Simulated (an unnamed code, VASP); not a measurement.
One calculation of V, two programs

POSCAR

```
V
1.0
   -1.5243791002      1.5243791002      1.5243791002
    1.5243791002     -1.5243791002      1.5243791002
    1.5243791002      1.5243791002     -1.5243791002
V
1
Direct
    0.0000000000      0.0000000000      0.0000000000
```

The input INCAR.step1:

```
SYSTEM = V
ALGO = Normal
EDIFF = 1E-4
ENCUT = 520
GGA = PE
ISMEAR = -1
ISPIN = 2
LASPH = .TRUE.
LCHARG = .FALSE.
LMAXMIX = 4
LREAL = .FALSE.
LWAVE = .TRUE.
MAGMOM = 2
NBANDS = 16
NELM = 150
PREC = Accurate
SIGMA = 0.05
```

Contents of INCAR.step2:

```
SYSTEM = V
ALGO = Normal
EDIFF = 1E-7
ENCUT = 520
ISIF = 2
ISMEAR = -1
ISPIN = 2
ISTART = 1
IVDW = 12
LASPH = .TRUE.
LCHARG = .FALSE.
LMAXMIX = 4
LMIXTAU = .TRUE.
LORBIT = 11
LREAL = .FALSE.
LWAVE = .FALSE.
MAGMOM = 2
METAGGA = R2SCAN
NBANDS = 16
NELM = 150
PREC = Accurate
SIGMA = 0.05
VDW_A1 = 0.49484001
VDW_A2 = 5.73083694
VDW_S6 = 1.0
VDW_S8 = 0.78981345
```

KPOINTS

```
k-points
0
G
  12 12 12
  0 0 0
```

Contents of input.yaml:

```yaml
crystal:
  lattice:
    - [-1.5243791002, 1.5243791002, 1.5243791002]
    - [1.5243791002, -1.5243791002, 1.5243791002]
    - [1.5243791002, 1.5243791002, -1.5243791002]
  atoms:
    - { symbol: V, position: [0.0, 0.0, 0.0], spin: 2.0 }
hamiltonian:
  xc: r2scan
  pseudopotentials: { kind: paw }
  dispersion: d3bj
magnetization:
  spin_polarized: true
kpoints:
  mp_grid: { grid: [12, 12, 12] }
scf:
  occupations: { method: fermi_dirac, width: 0.05 }
output:
  forces: true
  stress: true
  eigenvalues: true
  write_density: true
  write_potential: true
  elf: true
  volumetric_format: npy
```

Alike in both runs: task single point; functional r2SCAN; dispersion D3(BJ); k mesh 12 × 12 × 12; occupations fermi-dirac, width 0.05 eV; collinear spin.

```csv
,VASP,unnamed code
version,VASP 6.6.1,unnamed code
potentials or method,"VASP PAW PBE potentials, release 64 (V_sv)",unnamed-code PAW
plane-wave cutoff (eV),520,500
valence electrons in the cell,13,13
```

The unnamed code gave:

| Property | Result |
| --- | --- |
| gap on the k mesh at the Fermi level (eV) | none |
| pressure (GPa) | -13.2 |
| net moment per atom (μB) | 0.56 |
| size of the moment on the site where the two differ most (μB) | 0.46 |

Problem. Which values does VASP return?

Solution. gap on the k mesh at the Fermi level (eV): none; pressure (GPa): -14.1; net moment per atom (μB): 0.00; size of the moment on the site where the two differ most (μB): 0.00.

The net moments are unlike, so the other rows may belong to different states. VASP's potentials were made for PBE, not for r2SCAN. Site moments also hang on the region over which each program counts them. A gap of «none» marks a metal or a gap that the smearing closes.

Noted on the unnamed code's run: the magnetic or orbital state may not be the lowest.

Time and hardware:

|  | VASP | unnamed code |
| --- | --- | --- |
| wall time | not given | 6.5 s |
| run on | 1 core | 2 threads |
| processor | Intel Xeon 6975P-C (Granite Rapids) | Arm Neoverse N1 |
| launch command | `mpirun -np 1 vasp_std > vasp.out` | `dft run input.yaml --threads 2 --pin off --max-ram 5120MiB --backend cpu --events-out ev --progress --plain --runs-dir out` |

Each time is that of a single run on a host shared with other jobs, which can slow it. A run may also have computed things that aren't shown. The unnamed code was a development build.
